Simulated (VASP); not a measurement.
# LaAgS2 (P1) in VASP: notebook

Runs on LaAgS2. Level: PBEsol. Tasks: single point.

Program: VASP 6.6.1. These are calculated values, not measurements. Logs are shortened: lines on timing, memory, paths and dates and some standing lists are left out, and cuts for length are marked.

### 1 The cell of the first run

The typed cell holds 16 atoms: a = 8.213 Å, b = 8.213 Å, c = 5.573 Å, α = 90.00°, β = 90.00°, γ = 90.00°.

### 2 Single point, PBEsol

INCAR

```
PREC = Accurate ; ENCUT = 520
EDIFF = 1E-6 ; ISMEAR = -1
SIGMA = 0.02 ; LREAL = Auto
LASPH = T ; NELM = 100
ALGO = Normal ; ISIF = 2
LWAVE = F ; LCHARG = T
GGA = PS ; LELF = T
LVHAR = T ; NBANDS = 82
```

KPOINTS

```
Automatic mesh
0
Gamma
  2 2 2
```

POSCAR

```
LaAgS2
1.0
    8.2130540000      0.0000000000      0.0000000000
    0.0000000000      8.2130540000      0.0000000000
    0.0000000000      0.0000000000      5.5730130000
Ag S La
4 8 4
Direct
    0.0017826499      0.0011901785      0.0011771011
    0.0000052356      0.5002444888      0.0010767963
    0.5012569015      0.0009193900     -0.0002072488
    0.4999159874      0.4974127773      0.0001968415
    0.0007921536     -0.0017343122      0.5005001783
    0.2480238167      0.2510587414     -0.0018097930
   -0.0008904118      0.5023350632      0.4975800344
    0.2481192745      0.7510207531     -0.0006091857
    0.4987605098     -0.0003907195      0.5029315381
    0.7529842127      0.2471377882      0.0009481406
    0.4990621028      0.5020842430      0.4956939810
    0.7492575843      0.7508238714     -0.0039423917
    0.2510479050      0.2496784996      0.5006062250
    0.2497690871      0.7505864445      0.5003682927
    0.7514724730      0.2499990868      0.4995855922
    0.7479223928      0.7488549326      0.4995759027
```

Potentials or basis: VASP PAW PBE potentials, release 64 (Ag, S, La).

Started as:

```sh
$ cat potpaw_PBE.64/Ag/POTCAR potpaw_PBE.64/S/POTCAR potpaw_PBE.64/La/POTCAR > POTCAR
$ mpirun -np 1 vasp_std > vasp.out
```

OUTCAR:

```text
PREC = Accurate
   ENCUT = 520
   EDIFF = 1E-6
   ISMEAR = -1
   LREAL = Auto
   LASPH = T
   NELM = 100
   ISIF = 2
   GGA = PS

 ion  position               nearest neighbor table
   1  0.002  0.001  0.001-   5 2.78   5 2.79  10 2.87   6 2.88   8 2.88  12 2.92
   2  0.000  0.500  0.001-   7 2.77   7 2.81   6 2.89   8 2.90  10 2.90  12 2.91
   3  0.501  0.001  1.000-   9 2.77   9 2.80  10 2.89  12 2.89   8 2.92   6 2.92
   4  0.500  0.497  0.000-  11 2.76  11 2.81   6 2.89  12 2.92  10 2.92   8 2.94
   5  0.001  0.998  0.501-   1 2.78   1 2.79  14 2.88  15 2.91  13 2.91  16 2.92
   6  0.248  0.251  0.998-  13 2.77  13 2.80   1 2.88   2 2.89   4 2.89   3 2.92
[... 8 lines left out ...]
  15  0.751  0.250  0.500-  10 2.78  10 2.79   7 2.90   5 2.91   9 2.92  11 2.93
  16  0.748  0.749  0.500-  12 2.77  12 2.81  11 2.88   7 2.89   9 2.90   5 2.92

  LATTYP: Found a simple tetragonal cell.
 ALAT       =     8.2130540000
 C/A-ratio  =     0.6785555044

  Lattice vectors:

 A1 = (   8.2130540000,   0.0000000000,   0.0000000000)
 A2 = (   0.0000000000,   8.2130540000,   0.0000000000)
 A3 = (   0.0000000000,   0.0000000000,   5.5730130000)

Analysis of symmetry for initial positions (statically):
=====================================================================
 Subroutine PRICEL returns:
 Original cell was already a primitive cell.

 Routine SETGRP: Setting up the symmetry group for a
 simple tetragonal supercell.

 Subroutine GETGRP returns: Found  1 space group operations
 (whereof  1 operations were pure point group operations)
 out of a pool of 16 trial point group operations.

The static configuration has the point symmetry C_1 .

Analysis of symmetry for dynamics (positions and initial velocities):
=====================================================================
 Subroutine PRICEL returns:
 Original cell was already a primitive cell.

 Routine SETGRP: Setting up the symmetry group for a
 simple tetragonal supercell.

 Subroutine GETGRP returns: Found  1 space group operations
 (whereof  1 operations were pure point group operations)
 out of a pool of 16 trial point group operations.

The dynamic configuration has the point symmetry C_1 .

 Subroutine INISYM returns: Found  1 space group operations
 (whereof  1 operations are pure point group operations),
 and found     1 'primitive' translations

----------------------------------------------------------------------------------------

                                     Primitive cell

  volume of cell :     375.9234

  direct lattice vectors                    reciprocal lattice vectors
     8.213054000  0.000000000  0.000000000     0.121757388  0.000000000  0.000000000
     0.000000000  8.213054000  0.000000000     0.000000000  0.121757388  0.000000000
     0.000000000  0.000000000  5.573013000     0.000000000  0.000000000  0.179436151

  length of vectors
     8.213054000  8.213054000  5.573013000     0.121757388  0.121757388  0.179436151

  position of ions in fractional coordinates (direct lattice)
     0.001782650  0.001190179  0.001177101
     0.000005236  0.500244489  0.001076796
     0.501256901  0.000919390  0.999792751
     0.499915987  0.497412777  0.000196841
     0.000792154  0.998265688  0.500500178
     0.248023817  0.251058741  0.998190207
[... 8 lines left out ...]
     0.751472473  0.249999087  0.499585592
     0.747922393  0.748854933  0.499575903

  ion indices of the primitive-cell ions
   primitive index   ion index
                 1           1
                 2           2
                 3           3
                 4           4
                 5           5
                 6           6
[... 8 lines left out ...]
                15          15
                16          16

----------------------------------------------------------------------------------------

 KPOINTS: Automatic mesh

Automatic generation of k-mesh.
 Grid dimensions read from file:
 generate k-points for:    2    2    2

 Generating k-lattice:

  Cartesian coordinates                     Fractional coordinates (reciprocal lattice)
     0.060878694  0.000000000  0.000000000     0.500000000  0.000000000  0.000000000
     0.000000000  0.060878694  0.000000000     0.000000000  0.500000000  0.000000000
     0.000000000  0.000000000  0.089718075     0.000000000  0.000000000  0.500000000

  Length of vectors
     0.060878694  0.060878694  0.089718075

  Shift w.r.t. Gamma in fractional coordinates (k-lattice)
     0.000000000  0.000000000  0.000000000

 Subroutine IBZKPT returns following result:
 ===========================================

 Found      8 irreducible k-points:

 Following reciprocal coordinates:
            Coordinates               Weight
  0.000000  0.000000  0.000000      1.000000
  0.500000  0.000000  0.000000      1.000000
  0.000000  0.500000  0.000000      1.000000
  0.500000  0.500000  0.000000      1.000000
  0.000000  0.000000  0.500000      1.000000
  0.500000  0.000000  0.500000      1.000000
  0.000000  0.500000  0.500000      1.000000
  0.500000  0.500000  0.500000      1.000000
   k-points           NKPTS =      8   k-points in BZ     NKDIM =      8   number of bands    NBANDS=     82
   number of dos      NEDOS =    301   number of ions     NIONS =     16
   total plane-waves  NPLWV = 172032
   dimension x,y,z NGX =    64 NGY =   64 NGZ =   42
   dimension x,y,z NGXF=   128 NGYF=  128 NGZF=   84
   ions per type =               4   8   4
   NGX,Y,Z   is equivalent  to a cutoff of  12.95, 12.95, 12.53 a.u.
   NGXF,Y,Z  is equivalent  to a cutoff of  25.91, 25.91, 25.06 a.u.
 SYSTEM =  unknown system
   PREC   = accura    normal or accurate (medium, high low for compatibility)
   ISTART =      0    job   : 0-new  1-cont  2-samecut
   ICHARG =      2    charge: 1-file 2-atom 10-const
   ISPIN  =      1    spin polarized calculation?
   LNONCOLLINEAR =      F non collinear calculations
   LSORBIT =      F    spin-orbit coupling
   LASPH  =      T    aspherical Exc in radial PAW
   ENCUT  =  520.0 eV  38.22 Ry    6.18 a.u.  15.27 15.27 10.36*2*pi/ulx,y,z
   NELM   =    100;   NELMIN=  2; NELMDL= -5     # of ELM steps
   EDIFF  = 0.1E-05   stopping-criterion for ELM
   LREAL  =      T    real-space projection
   EDIFFG = 0.1E-04   stopping-criterion for IOM
   NSW    =      0    number of steps for IOM
   IBRION =     -1    ionic relax: 0-MD 1-quasi-New 2-CG
   NFREE  =      0    steps in history (QN), initial steepest desc. (CG)
   ISIF   =      2    stress and relaxation
   ISYM   =      2    0-nonsym 1-usesym 2-fastsym
   POTIM  = 0.5000    time-step for ionic-motion
   TEBEG  =    0.0;   TEEND  =   0.0 temperature during run
   PSTRESS=    0.0 pullay stress
   NELECT =     136.0000    total number of electrons
   NUPDOWN=      -1.0000    fix difference up-down
   EMIN   =  10.00;   EMAX   =-10.00  energy-range for DOS
   EFERMI =   0.00;   METHOD = LEGACY
   ISMEAR =    -1;   SIGMA  =   0.02  broadening in eV -4-tet -1-fermi 0-gaus
   EFERMI_NEDOS =   21; number of points for ismear=-14 and -15
   IALGO  =     38    algorithm
   IMIX   =      4    mixing-type and parameters
     AMIX     =   0.40;   BMIX     =  1.00
     AMIX_MAG =   1.60;   BMIX_MAG =  1.00
  volume/ion in A,a.u.               =      23.50       158.55
  Fermi-wavevector in a.u.,A,eV,Ry     =   1.166509  2.204382 18.514028  1.360743
  Thomas-Fermi vector in A             =   2.303021
   LORBIT       =      0    0 simple, 1 ext, 2 COOP (PROOUT), +10 PAW based schemes
   GGA     = PS    functional components
   LHFCALC =     F    Hartree Fock is set to
   AEXX    =    0.0000 exact exchange contribution
   IVDW    =     0    specifies the selected vdW correction
   LEPSILON=     F    determine dielectric tensor
   LRPA    =     F    only Hartree local field effects (RPA)
 non-spin polarized calculation
  energy-cutoff  :      520.00
  volume of cell :      375.92
 maximum number of plane-waves:     10160
 NGX is ok and might be reduce to    64
   NGX = 31   NGY = 31   NGZ = 21

 number of electron     135.9999995 magnetization

 Free energy of the ion-electron system (eV)
  ---------------------------------------------------
  ext. energy  EPLUGINS =         0.00000000
  ---------------------------------------------------
  free energy    TOTEN  =       -89.55482861 eV

  energy without entropy =      -89.54280721  energy(sigma->0) =      -89.54881791

 E-fermi :   6.3154     XC(G=0): -10.1689

 val. band max:        6.2825754351   @ k =   0.0000   0.0000   0.0000
 cond. band min:       6.3414207805   @ k =   0.0000   0.0000   0.5000
 fundamental gap:      0.0588453455
 Fermi energy:         6.3153889406

 k-point     1 :       0.0000    0.0000    0.0000
  band No.  band energies     occupation
      1     -26.0854      2.00000
      2     -26.0522      2.00000
      3     -26.0157      2.00000
      4     -25.9840      2.00000
      5     -10.5652      2.00000
      6     -10.5651      2.00000
[... 72 lines left out ...]
     79       8.7782      0.00000
     80       8.7854      0.00000

 k-point     2 :       0.5000    0.0000    0.0000
  band No.  band energies     occupation
      1     -26.0777      2.00000
      2     -26.0600      2.00000
      3     -26.0079      2.00000
      4     -25.9920      2.00000
      5     -10.3782      2.00000
      6     -10.3705      2.00000
[... 72 lines left out ...]
     79       8.6188      0.00000
     80       8.6350      0.00000
[... 413 lines left out ...]
     79       8.7392      0.00000
     80       8.7549      0.00000

 k-point     8 :       0.5000    0.5000    0.5000
  band No.  band energies     occupation
      1     -26.0734      2.00000
      2     -26.0555      2.00000
      3     -26.0092      2.00000
      4     -25.9935      2.00000
      5     -10.1878      2.00000
      6     -10.1806      2.00000
[... 72 lines left out ...]
     79       8.7169      0.00000
     80       8.7205      0.00000
 [bands above 80 left out]

------------------------ aborting loop because EDIFF is reached ----------------------------------------

  FORCE on cell =-STRESS in cart. coord.  units (eV):
  Direction    XX          YY          ZZ          XY          YZ          ZX
  --------------------------------------------------------------------------------------
  -------------------------------------------------------------------------------------
  Total       -4.9856354     -4.9938783     -5.3875551     -0.0013002      0.0139820      0.0004161
  in kB      -21.2486668    -21.2837977    -22.9616396     -0.0055415      0.0595908      0.0017734
  external PRESSURE =     -21.8313681 kB  Pullay stress =       0.0000000 kB

 VOLUME and BASIS-vectors are now :
 -----------------------------------------------------------------------------
  energy-cutoff  :      520.00
  volume of cell :      375.92
      direct lattice vectors                 reciprocal lattice vectors
     8.213054000  0.000000000  0.000000000     0.121757388  0.000000000  0.000000000
     0.000000000  8.213054000  0.000000000     0.000000000  0.121757388  0.000000000
     0.000000000  0.000000000  5.573013000     0.000000000  0.000000000  0.179436151

 POSITION                                       TOTAL-FORCE (eV/Angst)
 -----------------------------------------------------------------------------------
      0.01464      0.00978      0.00656         0.004569     -0.015030     -0.006912
      0.00004      4.10853      0.00600         0.008352      0.016775     -0.007371
      4.11685      0.00755      5.57186         0.007295     -0.021060      0.003443
      4.10584      4.08528      0.00110        -0.000552      0.020015     -0.013558
      0.00651      8.19881      2.78929        -0.059066      0.106344     -0.019565
      2.03703      2.06196      5.56293         0.018169      0.042841      0.078501
[... 8 lines left out ...]
      6.17188      2.05326      2.78420        -0.060540      0.019973      0.035767
      6.14273      6.15039      2.78414         0.066886      0.077361     -0.099581
 -----------------------------------------------------------------------------------
    total drift:                                0.003544     -0.000860     -0.000830

  FREE ENERGIE OF THE ION-ELECTRON SYSTEM (eV)
  ---------------------------------------------------
  free  energy   TOTEN  =       -89.5548286078 eV

  energy  without entropy=      -89.5428072092  energy(sigma->0) =      -89.54881791
```

It took 5.3 min on 1 thread of Intel Xeon 6975P-C (Granite Rapids), shared host; peak memory 0.5 GiB.

What came out:

```
Free energy            : -89.5548 eV
Pressure               : -2.2 GPa
Largest force          : 0.195 eV/Å
Band gap on the k mesh : zero (bands 68 and 69 overlap by 0.06 eV)
```

Forces on the atoms (eV/Å):
```
Ag   0.005 -0.015 -0.007
Ag   0.008  0.017 -0.007
Ag   0.007 -0.021  0.003
Ag  -0.001  0.020 -0.014
S   -0.059  0.106 -0.020
S    0.018  0.043  0.079
S    0.037 -0.146  0.018
S   -0.013  0.008  0.030
S    0.079  0.073 -0.048
S   -0.025 -0.011 -0.049
S    0.050 -0.186  0.035
S   -0.020 -0.012  0.134
La  -0.046  0.038 -0.066
La  -0.047 -0.011 -0.025
La  -0.061  0.020  0.036
La   0.067  0.077 -0.100
```

Caveat: the k points lie up to 0.56 Å⁻¹ apart; the atoms stand as in a frame of molecular dynamics; semilocal functionals underestimate gaps, and a narrow one can read as zero; the PAW data sets were made with another functional, which shifts forces and pressure a little; spin-orbit coupling is left out, which moves the levels of the heavy elements.

### 3 Single point, PBEsol

This run uses another cell than the first one, of 23.90 Å³/atom.

INCAR

```
SYSTEM = LaAgS2
PREC = Accurate ; ENCUT = 520
EDIFF = 1E-6 ; ISMEAR = -1
SIGMA = 0.086 ; LREAL = Auto
LASPH = .TRUE. ; NELM = 80
ALGO = Normal ; ISIF = 2
LWAVE = .FALSE. ; LCHARG = .FALSE.
GGA = PS ; NBANDS = 82
```

KPOINTS

```
regular mesh
0
G
  2 2 2
  0 0 0
```

POSCAR

```
LaAgS2
1.0
    8.2600434278      0.0000000000      0.0000000000
    0.0000000000      8.2600434278      0.0000000000
    0.0000000000      0.0000000000      5.6048983143
Ag S La
4 8 4
Direct
   -0.0026599134     -0.0033589412     -0.0053767256
    0.0063181266      0.4960875855      0.0063207213
    0.4991582715      0.0034826693     -0.0031165597
    0.4975238975      0.5018846494     -0.0051496028
   -0.0080848243     -0.0093389340      0.5029598829
    0.2545067733      0.2384458408      0.0122694465
    0.0086769520      0.5054014590      0.4948423405
    0.2542065327      0.7483664044     -0.0041581486
    0.4966287449     -0.0120746339      0.5148264675
    0.7576576388      0.2456420499     -0.0079885481
    0.4985449575      0.4997150482      0.5014028520
    0.7470202855      0.7563368225     -0.0004660209
    0.2465455561      0.2527601723      0.4991144965
    0.2507992867      0.7500484779      0.5031941423
    0.7530261862      0.2495360972      0.4953024737
    0.7472510349      0.7554823476      0.5049156722
```

Potentials or basis: VASP PAW PBE potentials, release 64 (Ag, S, La).

Started as:

```sh
$ cat potpaw_PBE.64/Ag/POTCAR potpaw_PBE.64/S/POTCAR potpaw_PBE.64/La/POTCAR > POTCAR
$ mpirun -np 1 vasp_std > vasp.out
```

OUTCAR:

```text
SYSTEM = LaAgS2
   PREC = Accurate
   ENCUT = 520
   EDIFF = 1E-6
   ISMEAR = -1
   LREAL = Auto
   LASPH = .TRUE.
   NELM = 80
   ISIF = 2
   GGA = PS

 ion  position               nearest neighbor table
   1  0.997  0.997  0.995-   5 2.76   5 2.85  10 2.85  12 2.87   6 2.92   8 2.95
   2  0.006  0.496  0.006-   7 2.74   7 2.87  10 2.92   8 2.92   6 2.96  12 3.03
   3  0.499  0.003  0.997-   9 2.71   6 2.80  12 2.89   9 2.91   8 2.92  10 2.93
   4  0.498  0.502  0.995-  11 2.77  11 2.84   8 2.86  12 2.94   6 2.96  10 3.02
   5  0.992  0.991  0.503-   1 2.76  16 2.80   1 2.85  15 2.91  14 2.92  13 3.02
   6  0.255  0.238  0.012-  13 2.73   3 2.80  13 2.88   1 2.92   2 2.96   4 2.96
[... 885 lines left out ...]
  in kB      -29.7030429    -30.1622265    -30.0987334      0.9412744      0.3687177      0.0489627
  external PRESSURE =     -29.9880009 kB  Pullay stress =       0.0000000 kB

 VOLUME and BASIS-vectors are now :
 -----------------------------------------------------------------------------
  energy-cutoff  :      520.00
  volume of cell :      382.41
      direct lattice vectors                 reciprocal lattice vectors
     8.260043428  0.000000000  0.000000000     0.121064739  0.000000000  0.000000000
     0.000000000  8.260043428  0.000000000     0.000000000  0.121064739  0.000000000
     0.000000000  0.000000000  5.604898314     0.000000000  0.000000000  0.178415369

 POSITION                                       TOTAL-FORCE (eV/Angst)
 -----------------------------------------------------------------------------------
      8.23807      8.23230      5.57476        -0.037426     -0.017802      0.011675
      0.05219      4.09771      0.03543         0.009600      0.018518     -0.006172
      4.12307      0.02877      5.58743         0.014687     -0.055836      0.031589
      4.10957      4.14559      5.57604        -0.021013      0.077178      0.006168
      8.19326      8.18290      2.81904         0.466458      0.580679     -0.054764
      2.10224      1.96957      0.06877         0.074695     -0.118362     -0.416946
[... 8 lines left out ...]
      6.22003      2.06118      2.77612        -0.251404      0.046787     -0.095008
      6.17233      6.24032      2.83000         0.011420     -0.552015     -0.118554
 -----------------------------------------------------------------------------------
    total drift:                                0.004769      0.002664     -0.004772

  FREE ENERGIE OF THE ION-ELECTRON SYSTEM (eV)
  ---------------------------------------------------
  free  energy   TOTEN  =       -89.3644483928 eV

  energy  without entropy=      -89.2605968866  energy(sigma->0) =      -89.31252264
```

stdout:

```text
POSCAR found type information on POSCAR AgS La
 POSCAR found :  3 types and      16 ions
 scaLAPACK will be used
 -----------------------------------------------------------------------------
|                                                                             |
|                                                                             |
|     You enforced a specific xc type in the INCAR file but a different       |
|     I HOPE YOU KNOW WHAT YOU ARE DOING!                                     |
|                                                                             |
 -----------------------------------------------------------------------------

 LDA part: xc-table for (Slater+PW92), standard interpolation
 POSCAR, INCAR and KPOINTS ok, starting setup
 FFT: planning ... GRIDC
 FFT: planning ... GRID_SOFT
 FFT: planning ... GRID
 WAVECAR not read
 entering main loop
```

Wall time 5.3 min (1 thread of Intel Xeon 6975P-C (Granite Rapids), shared host); peak memory 0.49 GiB.

What came out:

```
Free energy            : -89.3644 eV
Pressure               : -3.0 GPa
Largest force          : 0.899 eV/Å
Band gap on the k mesh : zero (bands 68 and 69 overlap by 0.06 eV)
```

Forces in eV/Å, atoms in the order of the input:
```
Ag  -0.037 -0.018  0.012
Ag   0.010  0.019 -0.006
Ag   0.015 -0.056  0.032
Ag  -0.021  0.077  0.006
S    0.466  0.581 -0.055
S    0.075 -0.118 -0.417
S   -0.521 -0.315  0.067
S   -0.066 -0.143  0.263
S    0.143  0.869 -0.179
S    0.065  0.093  0.184
S    0.113 -0.152 -0.025
S   -0.006 -0.083  0.191
La   0.121 -0.196  0.334
La  -0.117 -0.053 -0.194
La  -0.251  0.047 -0.095
La   0.011 -0.552 -0.119
```

Caveat: the k points lie up to 0.56 Å⁻¹ apart; the atoms stand as in a frame of molecular dynamics; semilocal functionals underestimate gaps, and a narrow one can read as zero; the PAW data sets were made with another functional, which shifts forces and pressure a little; spin-orbit coupling is left out, which moves the levels of the heavy elements.

The gap in the log of VASP goes by the Fermi energy; the results here count the filled bands.